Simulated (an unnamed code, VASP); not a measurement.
# Two plane-wave programs on Ni

INCAR

```
SYSTEM = Ni
ALGO = Normal
EDIFF = 1E-6
ENCUT = 520
GGA = PS
ISIF = 2
ISMEAR = -1
ISPIN = 2
LASPH = .True.
LCHARG = .False.
LMAXMIX = 4
LORBIT = 11
LREAL = .False.
LWAVE = .False.
MAGMOM = 1.5 -1.5
NBANDS = 21
NELM = 150
PREC = Accurate
SIGMA = 0.05
```

The input KPOINTS:

```
k-points
0
Gamma
  16 16 9
  0 0 0
```

POSCAR

```
Ni
1.0
    2.4480200000     -0.0612005000      0.0000000000
   -1.2770112500      2.1506502500      0.0000000000
    0.0000000000      0.0000000000      4.0728100000
Ni
2
Direct
    0.3333333333      0.6666666667      0.2500000000
    0.6666666667      0.3333333333      0.7500000000
```

Input for the unnamed code:

```yaml
crystal:
  lattice:
    - [2.44802, -0.061200500000000005, 0.0]
    - [-1.2770112500000002, 2.15065025, 0.0]
    - [0.0, 0.0, 4.07281]
  atoms:
    - { symbol: Ni, position: [0.3333333333333333, 0.6666666666666666, 0.25], spin: 1.5 }
    - { symbol: Ni, position: [0.6666666666666666, 0.3333333333333333, 0.75], spin: -1.5 }
basis:
  ecutwfc: 520.0
kpoints:
  mp_grid:
    grid: [16, 16, 9]
hamiltonian:
  xc: pbesol
magnetization:
  spin_polarized: true
scf:
  convergence:
    dr2_threshold: 1.0e-10
  occupations:
    method: fermi_dirac
    width: 0.05
```

Alike in both runs: task single point; functional PBEsol; k mesh 16 × 16 × 9; occupations fermi-dirac, width 0.05 eV; collinear spin.

|  | VASP | unnamed code |
| --- | --- | --- |
| version | VASP 6.6.1 | unnamed code |
| potentials or method | VASP PAW PBE potentials, release 64 (Ni), cutoff 520 eV | plane waves, PAW |
| valence electrons in the cell | 20 | 36 |

|  | VASP | unnamed code | unnamed code less VASP |
| --- | --- | --- | --- |
| net moment per atom (μB) | 0.00 | 0.62 | +0.624 |
| size of the moment on the site where the two differ most (μB) | 0.17 | 0.66 | +0.490 |

The net moments are unlike, so the other rows may belong to different states. VASP's potentials were made for PBE, not for PBEsol. Site moments also hang on the region over which each program counts them. VASP's potentials hold 20 valence electrons a cell and the unnamed code's 36, so a difference there can come from the potentials and not from the codes. The unnamed code's warnings: seeded moment not kept.
